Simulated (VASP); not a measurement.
# TePb (Fm-3m) in VASP: single point with PBE

Aim: the single point of TePb with PBE.

Program: VASP 6.6.1. These are calculated values, not measurements. Logs are shortened: lines on timing, memory, paths and dates and some standing lists are left out, and cuts for length are marked.

### Step 1. The cell of the first run

It takes space group Fm-3m (No. 225, cubic). Conventional cell: a = 6.570 Å, b = 6.570 Å, c = 6.570 Å, α = 90.00°, β = 90.00°, γ = 90.00°. Pb (site symmetry m-3m) has 6 Te at 3.28 Å within 4.3 Å. Within 4.3 Å of Te (site symmetry m-3m) lie 6 Pb at 3.28 Å.

### Step 2. Single point, PBE

Contents of INCAR:

```
PREC = Accurate
ENCUT = 500
EDIFF = 1E-6
ISMEAR = 0
SIGMA = 0.02
LREAL = False
LASPH = True
NELM = 120
ALGO = Normal
ISIF = 2
LWAVE = False
LCHARG = True
GGA = PE
LELF = True
LVHAR = True
NBANDS = 17
GGA_COMPAT = False
```

Contents of KPOINTS:

```
Automatic mesh
0
Gamma
  8 8 8
```

Contents of POSCAR:

```
TePb
1.0
    0.0000000000      3.2849160964      3.2849160964
    3.2849160964      0.0000000000      3.2849160964
    3.2849160964      3.2849160964      0.0000000000
Pb Te
1 1
Direct
    0.0000000000      0.0000000000      0.0000000000
    0.5000000000      0.5000000000      0.5000000000
```

Potentials or basis: VASP PAW PBE potentials, release 64 (Pb_d, Te).

Run with:

```sh
$ cat potpaw_PBE.64/Pb_d/POTCAR potpaw_PBE.64/Te/POTCAR > POTCAR
$ mpirun -np 1 vasp_std > vasp.out
```

OUTCAR:

```text
PREC = Accurate
   ENCUT = 500
   EDIFF = 1E-6
   ISMEAR = 0
   LREAL = False
   LASPH = True
   NELM = 120
   ISIF = 2
   GGA = PE

 ion  position               nearest neighbor table
   1  0.000  0.000  0.000-   2 3.28   2 3.28   2 3.28   2 3.28   2 3.28   2 3.28
   2  0.500  0.500  0.500-   1 3.28   1 3.28   1 3.28   1 3.28   1 3.28   1 3.28

  LATTYP: Found a face centered cubic cell.
 ALAT       =     6.5698321928

  Lattice vectors:

 A1 = (   0.0000000000,   3.2849160964,   3.2849160964)
 A2 = (   3.2849160964,   0.0000000000,   3.2849160964)
 A3 = (   3.2849160964,   3.2849160964,   0.0000000000)

Analysis of symmetry for initial positions (statically):
=====================================================================
 Subroutine PRICEL returns:
 Original cell was already a primitive cell.

 Routine SETGRP: Setting up the symmetry group for a
 face centered cubic supercell.

 Subroutine GETGRP returns: Found 48 space group operations
 (whereof 48 operations were pure point group operations)
 out of a pool of 48 trial point group operations.

The static configuration has the point symmetry O_h .

Analysis of symmetry for dynamics (positions and initial velocities):
=====================================================================
 Subroutine PRICEL returns:
 Original cell was already a primitive cell.

 Routine SETGRP: Setting up the symmetry group for a
 face centered cubic supercell.

 Subroutine GETGRP returns: Found 48 space group operations
 (whereof 48 operations were pure point group operations)
 out of a pool of 48 trial point group operations.

The dynamic configuration has the point symmetry O_h .

 Subroutine INISYM returns: Found 48 space group operations
 (whereof 48 operations are pure point group operations),
 and found     1 'primitive' translations

----------------------------------------------------------------------------------------

                                     Primitive cell

  volume of cell :      70.8929

  direct lattice vectors                    reciprocal lattice vectors
     0.000000000  3.284916096  3.284916096    -0.152210889  0.152210889  0.152210889
     3.284916096  0.000000000  3.284916096     0.152210889 -0.152210889  0.152210889
     3.284916096  3.284916096  0.000000000     0.152210889  0.152210889 -0.152210889

  length of vectors
     4.645572895  4.645572895  4.645572895     0.263636994  0.263636994  0.263636994

  position of ions in fractional coordinates (direct lattice)
     0.000000000  0.000000000  0.000000000
     0.500000000  0.500000000  0.500000000

  ion indices of the primitive-cell ions
   primitive index   ion index
                 1           1
                 2           2

----------------------------------------------------------------------------------------

 KPOINTS: Automatic mesh

Automatic generation of k-mesh.
 Grid dimensions read from file:
 generate k-points for:    8    8    8

 Generating k-lattice:

  Cartesian coordinates                     Fractional coordinates (reciprocal lattice)
    -0.019026361  0.019026361  0.019026361     0.125000000  0.000000000  0.000000000
     0.019026361 -0.019026361  0.019026361     0.000000000  0.125000000  0.000000000
     0.019026361  0.019026361 -0.019026361     0.000000000  0.000000000  0.125000000

  Length of vectors
     0.032954624  0.032954624  0.032954624

  Shift w.r.t. Gamma in fractional coordinates (k-lattice)
     0.000000000  0.000000000  0.000000000

 Subroutine IBZKPT returns following result:
 ===========================================

 Found     29 irreducible k-points:

 Following reciprocal coordinates:
            Coordinates               Weight
  0.000000  0.000000  0.000000      1.000000
  0.125000  0.000000  0.000000      8.000000
  0.250000  0.000000  0.000000      8.000000
  0.375000  0.000000  0.000000      8.000000
  0.500000  0.000000  0.000000      4.000000
  0.125000  0.125000  0.000000      6.000000
[... 16 lines left out ...]
  0.500000  0.250000  0.125000     48.000000
 -0.375000  0.250000  0.125000     24.000000
 [... further k-points ...]
   k-points           NKPTS =     29   k-points in BZ     NKDIM =     29   number of bands    NBANDS=     17
   number of dos      NEDOS =    301   number of ions     NIONS =      2
   total plane-waves  NPLWV =  46656
   dimension x,y,z NGX =    36 NGY =   36 NGZ =   36
   dimension x,y,z NGXF=    72 NGYF=   72 NGZF=   72
   ions per type =               1   1
   NGX,Y,Z   is equivalent  to a cutoff of  12.88, 12.88, 12.88 a.u.
   NGXF,Y,Z  is equivalent  to a cutoff of  25.77, 25.77, 25.77 a.u.
 SYSTEM =  unknown system
   PREC   = accura    normal or accurate (medium, high low for compatibility)
   ISTART =      0    job   : 0-new  1-cont  2-samecut
   ICHARG =      2    charge: 1-file 2-atom 10-const
   ISPIN  =      1    spin polarized calculation?
   LNONCOLLINEAR =      F non collinear calculations
   LSORBIT =      F    spin-orbit coupling
   LASPH  =      T    aspherical Exc in radial PAW
   ENCUT  =  500.0 eV  36.75 Ry    6.06 a.u.   8.47  8.47  8.47*2*pi/ulx,y,z
   NELM   =    120;   NELMIN=  2; NELMDL= -5     # of ELM steps
   EDIFF  = 0.1E-05   stopping-criterion for ELM
   LREAL  =      F    real-space projection
   EDIFFG = 0.1E-04   stopping-criterion for IOM
   NSW    =      0    number of steps for IOM
   IBRION =     -1    ionic relax: 0-MD 1-quasi-New 2-CG
   NFREE  =      0    steps in history (QN), initial steepest desc. (CG)
   ISIF   =      2    stress and relaxation
   ISYM   =      2    0-nonsym 1-usesym 2-fastsym
   POTIM  = 0.5000    time-step for ionic-motion
   TEBEG  =    0.0;   TEEND  =   0.0 temperature during run
   PSTRESS=    0.0 pullay stress
   NELECT =      20.0000    total number of electrons
   NUPDOWN=      -1.0000    fix difference up-down
   EMIN   =  10.00;   EMAX   =-10.00  energy-range for DOS
   EFERMI =   0.00;   METHOD = LEGACY
   ISMEAR =     0;   SIGMA  =   0.02  broadening in eV -4-tet -1-fermi 0-gaus
   EFERMI_NEDOS =   21; number of points for ismear=-14 and -15
   IALGO  =     38    algorithm
   IMIX   =      4    mixing-type and parameters
     AMIX     =   0.40;   BMIX     =  1.00
     AMIX_MAG =   1.60;   BMIX_MAG =  1.00
  volume/ion in A,a.u.               =      35.45       239.20
  Fermi-wavevector in a.u.,A,eV,Ry     =   1.073702  2.029003 15.685295  1.152837
  Thomas-Fermi vector in A             =   2.209509
   LORBIT       =      0    0 simple, 1 ext, 2 COOP (PROOUT), +10 PAW based schemes
   GGA     = PE    functional components
   LHFCALC =     F    Hartree Fock is set to
   AEXX    =    0.0000 exact exchange contribution
   IVDW    =     0    specifies the selected vdW correction
   LEPSILON=     F    determine dielectric tensor
   LRPA    =     F    only Hartree local field effects (RPA)
 non-spin polarized calculation
 Gauss-broadening in eV      SIGMA  =   0.02
  energy-cutoff  :      500.00
  volume of cell :       70.89
 maximum number of plane-waves:      1826
 NGX is ok and might be reduce to    36

 number of electron      19.9999999 magnetization

 Free energy of the ion-electron system (eV)
  ---------------------------------------------------
  ext. energy  EPLUGINS =         0.00000000
  ---------------------------------------------------
  free energy    TOTEN  =        -7.52302329 eV

  energy without entropy =       -7.52302329  energy(sigma->0) =       -7.52302329

 E-fermi :   5.0854     XC(G=0):  -9.0785

 val. band max:        4.9916599504   @ k =   0.5000   0.0000   0.0000
 cond. band min:       5.8245878506   @ k =   0.5000   0.0000   0.0000
 fundamental gap:      0.8329279002
 Fermi energy:         5.0854484337

 k-point     1 :       0.0000    0.0000    0.0000
  band No.  band energies     occupation
      1     -11.6498      2.00000
      2     -11.6498      2.00000
      3     -11.6442      2.00000
      4     -11.6442      2.00000
      5     -11.6442      2.00000
      6      -6.6204      2.00000
[... 9 lines left out ...]
     16      10.9072      0.00000
     17      12.4015      0.00000

 k-point     2 :       0.1250    0.0000    0.0000
  band No.  band energies     occupation
      1     -11.6512      2.00000
      2     -11.6512      2.00000
      3     -11.6438      2.00000
      4     -11.6424      2.00000
      5     -11.6424      2.00000
      6      -6.4958      2.00000
[... 9 lines left out ...]
     16      11.1880      0.00000
     17      13.3266      0.00000

 k-point     3 :       0.2500    0.0000    0.0000
  band No.  band energies     occupation
      1     -11.6554      2.00000
      2     -11.6554      2.00000
      3     -11.6430      2.00000
      4     -11.6373      2.00000
      5     -11.6373      2.00000
      6      -6.1391      2.00000
[... 9 lines left out ...]
     16      11.9589      0.00000
     17      15.0741      0.00000

 k-point     4 :       0.3750    0.0000    0.0000
  band No.  band energies     occupation
      1     -11.6597      2.00000
      2     -11.6597      2.00000
      3     -11.6422      2.00000
      4     -11.6321      2.00000
      5     -11.6321      2.00000
      6      -5.6328      2.00000
[... 9 lines left out ...]
     16      13.1419      0.00000
     17      15.4981      0.00000
[... 343 lines left out ...]
      1     -11.6664      2.00000
      2     -11.6506      2.00000
      3     -11.6450      2.00000
      4     -11.6343      2.00000
      5     -11.6330      2.00000
      6      -5.8493      2.00000
[... 9 lines left out ...]
     16      13.5761      0.00000
     17      13.9735      0.00000

 k-point    23 :       0.5000    0.2500    0.1250
  band No.  band energies     occupation
      1     -11.6705      2.00000
      2     -11.6539      2.00000
      3     -11.6419      2.00000
      4     -11.6329      2.00000
      5     -11.6297      2.00000
      6      -5.4064      2.00000
[... 9 lines left out ...]
     16      13.8970      0.00000
     17      14.9262      0.00000

 k-point    24 :      -0.3750    0.2500    0.1250
  band No.  band energies     occupation
      1     -11.6718      2.00000
      2     -11.6557      2.00000
      3     -11.6389      2.00000
      4     -11.6344      2.00000
      5     -11.6280      2.00000
      6      -5.1494      2.00000
[... 9 lines left out ...]
     16      14.7759      0.00000
     17      15.0535      0.00000

 [... further k-points ...]
[... 5 lines left out ...]
  --------------------------------------------------------------------------------------
  -------------------------------------------------------------------------------------
  Total       -0.0260999     -0.0260999     -0.0260999      0.0000000     -0.0000000      0.0000000
  in kB       -0.5898563     -0.5898563     -0.5898563      0.0000000     -0.0000000      0.0000000
  external PRESSURE =      -0.5898563 kB  Pullay stress =       0.0000000 kB

 VOLUME and BASIS-vectors are now :
 -----------------------------------------------------------------------------
  energy-cutoff  :      500.00
  volume of cell :       70.89
      direct lattice vectors                 reciprocal lattice vectors
     0.000000000  3.284916096  3.284916096    -0.152210889  0.152210889  0.152210889
     3.284916096  0.000000000  3.284916096     0.152210889 -0.152210889  0.152210889
     3.284916096  3.284916096  0.000000000     0.152210889  0.152210889 -0.152210889

 POSITION                                       TOTAL-FORCE (eV/Angst)
 -----------------------------------------------------------------------------------
      0.00000      0.00000      0.00000         0.000000      0.000000     -0.000000
      3.28492      3.28492      3.28492         0.000000      0.000000      0.000000
 -----------------------------------------------------------------------------------
    total drift:                               -0.000000      0.000000      0.000000

  FREE ENERGIE OF THE ION-ELECTRON SYSTEM (eV)
  ---------------------------------------------------
  free  energy   TOTEN  =        -7.5230232921 eV

  energy  without entropy=       -7.5230232921  energy(sigma->0) =       -7.52302329
```

It took 25 s on 1 thread of Intel Xeon 8259CL, shared host; peak memory 0.21 GiB.

What came out:

```
Free energy            : -7.5230 eV
Pressure               : -0.1 GPa
Band gap on the k mesh : 0.83 eV
```

Levels at points of the mesh, in eV from the valence-band top:
```
           k point  band 7  band 8  band 9  band 10  band 11  band 12  band 13  band 14
(0.00, 0.00, 0.00)   -5.71   -1.15   -1.15    -1.15     4.03     4.03     4.03     5.92
(0.50, 0.00, 0.00)   -8.33   -0.73   -0.73     0.00     0.83     1.40     1.40     8.34
(0.50, 0.50, 0.00)   -7.21   -4.11   -2.51    -2.51     3.51     5.30     5.30     6.43
```

Caveat: spin-orbit coupling is left out, which moves the levels of the heavy elements. A k mesh can miss the band edges.
